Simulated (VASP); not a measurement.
# AgAt (F-43m) in VASP: a series of runs

AgAt is run at these levels: r2SCAN, PBE; tasks: single point.

Everything below comes from runs of VASP 6.6.1. Logs are shortened: lines on timing, memory, paths and dates and some standing lists are left out, and cuts for length are marked.

## 1. The cell of the first run

Symmetry: F-43m, No. 216, cubic system. The conventional cell has a = 6.762 Å, b = 6.762 Å, c = 6.762 Å, α = 90.00°, β = 90.00°, γ = 90.00°. Within 3.9 Å of Ag (site symmetry -43m) lie 4 At at 2.93 Å. Within 3.9 Å of At (site symmetry -43m) lie 4 Ag at 2.93 Å.

## 2. Single point, r2SCAN

Input file POSCAR:

```
AgAt
1.0
    0.0000000000      3.3808375946      3.3808375946
    3.3808375946      0.0000000000      3.3808375946
    3.3808375946      3.3808375946      0.0000000000
Ag At
1 1
Direct
    0.0000000000      0.0000000000      0.0000000000
    0.7500000000      0.7500000000      0.7500000000
```

Input file INCAR.step1:

```
PREC = Accurate
ENCUT = 520
ISMEAR = -5
SIGMA = 0.05
LREAL = False
LASPH = True
NELM = 80
LMAXMIX = 4
NBANDS = 16
GGA = PE
ALGO = Normal
EDIFF = 1E-4
LWAVE = True
LCHARG = False
```

Input file INCAR.step2:

```
PREC = Accurate
ENCUT = 520
EDIFF = 1E-6
ISMEAR = 0
SIGMA = 0.05
LREAL = False
LASPH = True
NELM = 80
ALGO = Normal
ISIF = 2
LWAVE = False
LCHARG = False
LMAXMIX = 4
METAGGA = R2SCAN
LMIXTAU = True
LORBIT = 11
NBANDS = 16
ISTART = 1
```

Input file KPOINTS:

```
Automatic mesh
0
Gamma
  8 8 8
```

Potentials or basis: VASP PAW PBE potentials, release 64 (Ag, At).

The run is started by

```console
$ cat potpaw_PBE.64/Ag/POTCAR potpaw_PBE.64/At/POTCAR > POTCAR
$ cp INCAR.step1 INCAR
$ mpirun -np 1 vasp_std > vasp.out
$ cp INCAR.step2 INCAR
$ mpirun -np 1 vasp_std > vasp.out
```

OUTCAR:

```text
PREC = Accurate
   ENCUT = 520
   EDIFF = 1E-6
   ISMEAR = 0
   LREAL = False
   LASPH = True
   NELM = 80
   ISIF = 2
   METAGGA = R2SCAN
   LORBIT = 11
   ISTART = 1

 ion  position               nearest neighbor table
   1  0.000  0.000  0.000-   2 2.93   2 2.93   2 2.93   2 2.93
   2  0.750  0.750  0.750-   1 2.93   1 2.93   1 2.93   1 2.93

  LATTYP: Found a face centered cubic cell.
 ALAT       =     6.7616751892

  Lattice vectors:

 A1 = (   0.0000000000,   3.3808375946,   3.3808375946)
 A2 = (   3.3808375946,   0.0000000000,   3.3808375946)
 A3 = (   3.3808375946,   3.3808375946,   0.0000000000)

Analysis of symmetry for initial positions (statically):
=====================================================================
 Subroutine PRICEL returns:
 Original cell was already a primitive cell.

 Routine SETGRP: Setting up the symmetry group for a
 face centered cubic supercell.

 Subroutine GETGRP returns: Found 24 space group operations
 (whereof 24 operations were pure point group operations)
 out of a pool of 48 trial point group operations.

The static configuration has the point symmetry T_d .

Analysis of symmetry for dynamics (positions and initial velocities):
=====================================================================
 Subroutine PRICEL returns:
 Original cell was already a primitive cell.

 Routine SETGRP: Setting up the symmetry group for a
 face centered cubic supercell.

 Subroutine GETGRP returns: Found 24 space group operations
 (whereof 24 operations were pure point group operations)
 out of a pool of 48 trial point group operations.

The dynamic configuration has the point symmetry T_d .

 Subroutine INISYM returns: Found 24 space group operations
 (whereof 24 operations are pure point group operations),
 and found     1 'primitive' translations

----------------------------------------------------------------------------------------

                                     Primitive cell

  volume of cell :      77.2864

  direct lattice vectors                    reciprocal lattice vectors
     0.000000000  3.380837595  3.380837595    -0.147892345  0.147892345  0.147892345
     3.380837595  0.000000000  3.380837595     0.147892345 -0.147892345  0.147892345
     3.380837595  3.380837595  0.000000000     0.147892345  0.147892345 -0.147892345

  length of vectors
     4.781226378  4.781226378  4.781226378     0.256157056  0.256157056  0.256157056

  position of ions in fractional coordinates (direct lattice)
     0.000000000  0.000000000  0.000000000
     0.750000000  0.750000000  0.750000000

  ion indices of the primitive-cell ions
   primitive index   ion index
                 1           1
                 2           2

----------------------------------------------------------------------------------------

 KPOINTS: Automatic mesh

Automatic generation of k-mesh.
 Grid dimensions read from file:
 generate k-points for:    8    8    8

 Generating k-lattice:

  Cartesian coordinates                     Fractional coordinates (reciprocal lattice)
    -0.018486543  0.018486543  0.018486543     0.125000000  0.000000000  0.000000000
     0.018486543 -0.018486543  0.018486543     0.000000000  0.125000000  0.000000000
     0.018486543  0.018486543 -0.018486543     0.000000000  0.000000000  0.125000000

  Length of vectors
     0.032019632  0.032019632  0.032019632

  Shift w.r.t. Gamma in fractional coordinates (k-lattice)
     0.000000000  0.000000000  0.000000000

 Subroutine IBZKPT returns following result:
 ===========================================

 Found     29 irreducible k-points:

 Following reciprocal coordinates:
            Coordinates               Weight
  0.000000  0.000000  0.000000      1.000000
  0.125000  0.000000  0.000000      8.000000
  0.250000  0.000000  0.000000      8.000000
  0.375000  0.000000  0.000000      8.000000
  0.500000  0.000000  0.000000      4.000000
  0.125000  0.125000  0.000000      6.000000
[... 16 lines left out ...]
  0.500000  0.250000  0.125000     48.000000
 -0.375000  0.250000  0.125000     24.000000
 [... further k-points ...]
   k-points           NKPTS =     29   k-points in BZ     NKDIM =     29   number of bands    NBANDS=     16
   number of dos      NEDOS =    301   number of ions     NIONS =      2
   total plane-waves  NPLWV =  46656
   dimension x,y,z NGX =    36 NGY =   36 NGZ =   36
   dimension x,y,z NGXF=    72 NGYF=   72 NGZF=   72
   ions per type =               1   1
   NGX,Y,Z   is equivalent  to a cutoff of  12.52, 12.52, 12.52 a.u.
   NGXF,Y,Z  is equivalent  to a cutoff of  25.03, 25.03, 25.03 a.u.
 SYSTEM =  unknown system
   PREC   = accura    normal or accurate (medium, high low for compatibility)
   ISTART =      1    job   : 0-new  1-cont  2-samecut
   ICHARG =      0    charge: 1-file 2-atom 10-const
   ISPIN  =      1    spin polarized calculation?
   LNONCOLLINEAR =      F non collinear calculations
   LSORBIT =      F    spin-orbit coupling
   LASPH  =      T    aspherical Exc in radial PAW
   ENCUT  =  520.0 eV  38.22 Ry    6.18 a.u.   8.89  8.89  8.89*2*pi/ulx,y,z
   NELM   =     80;   NELMIN=  2; NELMDL=  0     # of ELM steps
   EDIFF  = 0.1E-05   stopping-criterion for ELM
   LREAL  =      F    real-space projection
   EDIFFG = 0.1E-04   stopping-criterion for IOM
   NSW    =      0    number of steps for IOM
   IBRION =     -1    ionic relax: 0-MD 1-quasi-New 2-CG
   NFREE  =      0    steps in history (QN), initial steepest desc. (CG)
   ISIF   =      2    stress and relaxation
   ISYM   =      2    0-nonsym 1-usesym 2-fastsym
   POTIM  = 0.5000    time-step for ionic-motion
   TEBEG  =    0.0;   TEEND  =   0.0 temperature during run
   PSTRESS=    0.0 pullay stress
   NELECT =      18.0000    total number of electrons
   NUPDOWN=      -1.0000    fix difference up-down
   EMIN   =  10.00;   EMAX   =-10.00  energy-range for DOS
   EFERMI =   0.00;   METHOD = LEGACY
   ISMEAR =     0;   SIGMA  =   0.05  broadening in eV -4-tet -1-fermi 0-gaus
   EFERMI_NEDOS =   21; number of points for ismear=-14 and -15
   IALGO  =     38    algorithm
   IMIX   =      4    mixing-type and parameters
     AMIX     =   0.40;   BMIX     =  1.00
     AMIX_MAG =   1.60;   BMIX_MAG =  1.00
  volume/ion in A,a.u.               =      38.64       260.78
  Fermi-wavevector in a.u.,A,eV,Ry     =   1.007236  1.903401 13.803449  1.014525
  Thomas-Fermi vector in A             =   2.140029
   LORBIT       =     11    0 simple, 1 ext, 2 COOP (PROOUT), +10 PAW based schemes
   METAGGA = R2SCAN    functional components
   LHFCALC =     F    Hartree Fock is set to
   AEXX    =    0.0000 exact exchange contribution
   IVDW    =     0    specifies the selected vdW correction
   LEPSILON=     F    determine dielectric tensor
   LRPA    =     F    only Hartree local field effects (RPA)
 non-spin polarized calculation
 Gauss-broadening in eV      SIGMA  =   0.05
  energy-cutoff  :      520.00
  volume of cell :       77.29
 maximum number of plane-waves:      2120
   NGX = 17   NGY = 17   NGZ = 17

 number of electron      17.9999995 magnetization

 Free energy of the ion-electron system (eV)
  ---------------------------------------------------
  ext. energy  EPLUGINS =         0.00000000
  ---------------------------------------------------
  free energy    TOTEN  =       -81.47847137 eV

  energy without entropy =      -81.47847137  energy(sigma->0) =      -81.47847137

 E-fermi :   2.6445     XC(G=0):  -8.7394

 val. band max:        2.3672741778   @ k =   0.0000   0.0000   0.0000
 cond. band min:       3.2496939418   @ k =   0.0000   0.0000   0.0000
 fundamental gap:      0.8824197640
 Fermi energy:         2.6445473712

 k-point     1 :       0.0000    0.0000    0.0000
  band No.  band energies     occupation
      1     -12.6238      2.00000
      2      -1.7127      2.00000
      3      -1.7127      2.00000
      4      -1.7127      2.00000
      5      -0.7567      2.00000
      6      -0.7567      2.00000
[... 8 lines left out ...]
     15      12.8240      0.00000
     16      12.8240      0.00000

 k-point     2 :       0.1250    0.0000    0.0000
  band No.  band energies     occupation
      1     -12.5996      2.00000
      2      -1.7231      2.00000
      3      -1.6884      2.00000
      4      -1.6884      2.00000
      5      -0.7598      2.00000
      6      -0.7598      2.00000
[... 8 lines left out ...]
     15      11.9875      0.00000
     16      11.9875      0.00000

 k-point     3 :       0.2500    0.0000    0.0000
  band No.  band energies     occupation
      1     -12.5402      2.00000
      2      -1.7139      2.00000
      3      -1.6308      2.00000
      4      -1.6308      2.00000
      5      -0.7607      2.00000
      6      -0.7607      2.00000
[... 8 lines left out ...]
     15      11.7888      0.00000
     16      11.7888      0.00000

 k-point     4 :       0.3750    0.0000    0.0000
  band No.  band energies     occupation
      1     -12.4794      2.00000
      2      -1.6118      2.00000
      3      -1.5763      2.00000
      4      -1.5763      2.00000
      5      -0.7495      2.00000
      6      -0.7495      2.00000
[... 8 lines left out ...]
     15      12.5244      0.00000
     16      12.5244      0.00000

 k-point     5 :       0.5000    0.0000    0.0000
  band No.  band energies     occupation
      1     -12.4539      2.00000
      2      -1.5552      2.00000
      3      -1.5552      2.00000
      4      -1.4887      2.00000
      5      -0.7400      2.00000
      6      -0.7400      2.00000
[... 8 lines left out ...]
     15      13.4738      0.00000
     16      13.4738      0.00000

 k-point     6 :       0.1250    0.1250    0.0000
  band No.  band energies     occupation
      1     -12.5915      2.00000
      2      -1.7519      2.00000
      3      -1.6668      2.00000
      4      -1.6668      2.00000
      5      -0.7738      2.00000
      6      -0.7488      2.00000
[... 8 lines left out ...]
     15      11.8726      0.00000
     16      12.9262      0.00000

 k-point     7 :       0.2500    0.1250    0.0000
  band No.  band energies     occupation
      1     -12.5438      2.00000
      2      -1.7659      2.00000
      3      -1.6118      2.00000
      4      -1.6063      2.00000
      5      -0.7847      2.00000
      6      -0.7427      2.00000
[... 8 lines left out ...]
     15      12.4749      0.00000
     16      12.6213      0.00000

 k-point     8 :       0.3750    0.1250    0.0000
  band No.  band energies     occupation
      1     -12.4834      2.00000
      2      -1.6994      2.00000
      3      -1.5446      2.00000
      4      -1.5430      2.00000
      5      -0.7727      2.00000
      6      -0.7358      2.00000
[... 8 lines left out ...]
     15      12.2783      0.00000
     16      13.0635      0.00000

 k-point     9 :       0.5000    0.1250    0.0000
  band No.  band energies     occupation
      1     -12.4459      2.00000
      2      -1.5919      2.00000
      3      -1.5195      2.00000
      4      -1.4389      2.00000
      5      -0.7412      2.00000
      6      -0.7380      2.00000
[... 8 lines left out ...]
     15      12.7236      0.00000
     16      13.5511      0.00000
[... 172 lines left out ...]
 k-point    19 :       0.5000    0.3750    0.0000
  band No.  band energies     occupation
      1     -12.4064      2.00000
      2      -1.8343      2.00000
      3      -1.3101      2.00000
      4      -1.2703      2.00000
      5      -0.7143      2.00000
      6      -0.7059      2.00000
[... 8 lines left out ...]
     15      14.0158      0.00000
     16      14.4124      0.00000

 k-point    20 :      -0.3750    0.3750    0.0000
  band No.  band energies     occupation
      1     -12.4026      2.00000
      2      -1.7132      2.00000
      3      -1.3565      2.00000
      4      -1.1726      2.00000
      5      -0.7394      2.00000
      6      -0.6621      2.00000
[... 8 lines left out ...]
     15      13.0258      0.00000
     16      15.2434      0.00000

 k-point    21 :       0.5000    0.5000    0.0000
  band No.  band energies     occupation
      1     -12.3981      2.00000
      2      -1.8898      2.00000
      3      -1.2563      2.00000
      4      -1.2563      2.00000
      5      -0.7026      2.00000
      6      -0.6981      2.00000
[... 8 lines left out ...]
     15      13.8878      0.00000
     16      14.2479      0.00000

 k-point    22 :       0.3750    0.2500    0.1250
  band No.  band energies     occupation
      1     -12.4956      2.00000
      2      -1.7561      2.00000
      3      -1.5475      2.00000
      4      -1.5341      2.00000
      5      -0.7897      2.00000
      6      -0.7325      2.00000
[... 8 lines left out ...]
     15      12.9860      0.00000
     16      13.5328      0.00000

 k-point    23 :       0.5000    0.2500    0.1250
  band No.  band energies     occupation
      1     -12.4466      2.00000
      2      -1.6547      2.00000
      3      -1.5107      2.00000
      4      -1.4238      2.00000
      5      -0.7654      2.00000
      6      -0.7368      2.00000
[... 8 lines left out ...]
     15      13.0745      0.00000
     16      13.5713      0.00000

 k-point    24 :      -0.3750    0.2500    0.1250
  band No.  band energies     occupation
      1     -12.4260      2.00000
      2      -1.5881      2.00000
      3      -1.4953      2.00000
      4      -1.3016      2.00000
      5      -0.7861      2.00000
      6      -0.7167      2.00000
[... 8 lines left out ...]
     15      12.9644      0.00000
     16      13.6932      0.00000

 [... further k-points ...]
[... 5 lines left out ...]
  --------------------------------------------------------------------------------------
  -------------------------------------------------------------------------------------
  Total       -0.0497986     -0.0497986     -0.0497986     -0.0000000      0.0000000     -0.0000000
  in kB       -1.0323454     -1.0323454     -1.0323454     -0.0000000      0.0000000     -0.0000000
  external PRESSURE =      -1.0323454 kB  Pullay stress =       0.0000000 kB

 VOLUME and BASIS-vectors are now :
 -----------------------------------------------------------------------------
  energy-cutoff  :      520.00
  volume of cell :       77.29
      direct lattice vectors                 reciprocal lattice vectors
     0.000000000  3.380837595  3.380837595    -0.147892345  0.147892345  0.147892345
     3.380837595  0.000000000  3.380837595     0.147892345 -0.147892345  0.147892345
     3.380837595  3.380837595  0.000000000     0.147892345  0.147892345 -0.147892345

 POSITION                                       TOTAL-FORCE (eV/Angst)
 -----------------------------------------------------------------------------------
      0.00000      0.00000      0.00000         0.000000      0.000000      0.000000
      5.07126      5.07126      5.07126        -0.000000     -0.000000     -0.000000
 -----------------------------------------------------------------------------------
    total drift:                                0.000001      0.000001      0.000001

  FREE ENERGIE OF THE ION-ELECTRON SYSTEM (eV)
  ---------------------------------------------------
  free  energy   TOTEN  =       -81.4784713652 eV

  energy  without entropy=      -81.4784713652  energy(sigma->0) =      -81.47847137

 total charge

# of ion       s       p       d       tot
------------------------------------------
    1        0.306   0.193   9.314   9.813
    2        1.792   3.344   0.041   5.178
--------------------------------------------------
tot          2.099   3.537   9.354  14.990
```

Wall time 88 s (1 thread of Intel Xeon Platinum 8488C (Sapphire Rapids), shared host); peak memory 0.23 GiB.

What came out:

```yaml
Free_energy: -81.4785 eV
Pressure: -0.1 GPa
Band_gap_on_the_k_mesh: 0.88 eV
Valence_electrons_inside_the_program's_atomic_spheres: Ag 9.81; At 5.18
```

Caveat: the PAW data sets were made with another functional, which shifts forces and pressure a little; spin-orbit coupling is left out, which moves the levels of the heavy elements.

## 3. Single point, PBE

This run uses another cell than the first one, of 46.09 Å³/atom.

Input file INCAR:

```
ALGO     = Normal         # electronic algorithm
EDIFF    = 1E-7           # SCF threshold, eV
ENCUT    = 520            # plane-wave cutoff, eV
GGA      = PE             # functional
ISIF     = 2              # what is computed and relaxed
ISMEAR   = 0              # smearing method
LASPH    = True           # aspherical terms in the spheres
LCHARG   = False          # write CHGCAR
LREAL    = False          # projectors in reciprocal space
LWAVE    = False          # write WAVECAR
NBANDS   = 16             # bands
NELM     = 60             # most SCF steps
PREC     = Accurate       # precision mode
SIGMA    = 0.05           # smearing width, eV
```

Input file KPOINTS:

```
k-points
0
Gamma
  6 6 6
```

Input file POSCAR:

```
AgAt
1.0
    0.0000000000      3.5852897675      3.5852897675
    3.5852897675      0.0000000000      3.5852897675
    3.5852897675      3.5852897675      0.0000000000
Ag At
1 1
Direct
    0.0000000000      0.0000000000      0.0000000000
    0.7500000000      0.7500000000      0.7500000000
```

Potentials or basis: VASP PAW PBE potentials, release 64 (Ag, At).

The run is started by

```console
$ cat potpaw_PBE.64/Ag/POTCAR potpaw_PBE.64/At/POTCAR > POTCAR
$ mpirun -np 1 vasp_std > vasp.out
```

It took 32 s on 1 thread of Intel Xeon Platinum 8488C (Sapphire Rapids), shared host; peak memory 0.24 GiB.

It converged, with:

| Item | Value |
| --- | --- |
| Free energy | -4.4201 eV |
| Pressure | -2.5 GPa |
| Band gap on the k mesh | 0.66 eV |

Levels at points of the mesh, in eV from the valence-band top:
```
           k point  band 7  band 8  band 9  band 10  band 11  band 12
(0.00, 0.00, 0.00)    0.00    0.00    0.00     0.66     5.79     5.79
(0.50, 0.00, 0.00)   -2.48   -0.46   -0.46     2.32     6.19     6.19
(0.50, 0.50, 0.00)   -2.09   -1.17   -1.17     3.53     3.77     7.74
```

Caveat: spin-orbit coupling is left out, which moves the levels of the heavy elements.

## 4. Single point, PBE (40.91 Å³/atom)

This run uses another cell than the first one, of 40.91 Å³/atom.

Input file INCAR:

```
ALGO = Normal
EDIFF = 1E-7
ENCUT = 520
GGA = PE
ISIF = 2
ISMEAR = 0
LASPH = True
LCHARG = False
LREAL = False
LWAVE = False
NBANDS = 16
NELM = 60
PREC = Accurate
SIGMA = 0.05
```

KPOINTS is that of step 3.

Input file POSCAR:

```
AgAt
1.0
    0.0000000000      3.4457874878      3.4457874878
    3.4457874878      0.0000000000      3.4457874878
    3.4457874878      3.4457874878      0.0000000000
Ag At
1 1
Direct
    0.0000000000      0.0000000000      0.0000000000
    0.7500000000      0.7500000000      0.7500000000
```

The run is started by

```console
$ cat potpaw_PBE.64/Ag/POTCAR potpaw_PBE.64/At/POTCAR > POTCAR
$ mpirun -np 1 vasp_std > vasp.out
```

Run time: 20 s. Hardware: 1 thread of Intel Xeon Platinum 8488C (Sapphire Rapids), shared host; peak memory 0.21 GiB.

The run converged. Its results:

| Property | Result |
| --- | --- |
| Free energy | -4.5330 eV |
| Pressure | -0.8 GPa |
| Band gap on the k mesh | 0.53 eV |

Levels at points of the mesh, in eV from the valence-band top:
| k point | band 5 | band 6 | band 7 | band 8 | band 9 | band 10 | band 11 | band 12 | band 13 | band 14 |
| --- | --- | --- | --- | --- | --- | --- | --- | --- | --- | --- |
| (0.00, 0.00, 0.00) | -2.88 | -2.88 | 0.00 | 0.00 | 0.00 | 0.53 | 5.67 | 5.67 | 5.67 | 7.89 |
| (0.50, 0.00, 0.00) | -2.86 | -2.86 | -2.81 | -0.59 | -0.59 | 2.25 | 6.10 | 6.10 | 6.89 | 8.44 |
| (0.50, 0.50, 0.00) | -2.83 | -2.83 | -2.42 | -1.48 | -1.48 | 3.47 | 3.59 | 8.04 | 8.93 | 8.93 |

Caveat: spin-orbit coupling is left out, which moves the levels of the heavy elements.

## 5. Overview

| level | cell | k mesh | gap on the mesh (eV) | pressure (GPa) |
| --- | --- | --- | --- | --- |
| r2SCAN | a = 4.781 Å, angles 60.0°, 2 atoms | 8 × 8 × 8 | 0.88 | -0.1 |
| PBE | a = 5.070 Å, angles 60.0°, 2 atoms | 6 × 6 × 6 | 0.66 | -2.5 |
| PBE | a = 4.873 Å, angles 60.0°, 2 atoms | 6 × 6 × 6 | 0.53 | -0.8 |

Alike in all rows: task single point; potentials or basis VASP PAW PBE potentials, release 64 (Ag, At); no spin polarisation; cutoff (eV) 520; smearing gaussian 0.05 eV.

Caveats: spin-orbit coupling is left out, which moves the levels of the heavy elements; the PAW data sets were made with another functional, which shifts forces and pressure a little (at least some runs).

Absolute energies hang on the potentials; compare differences alone.
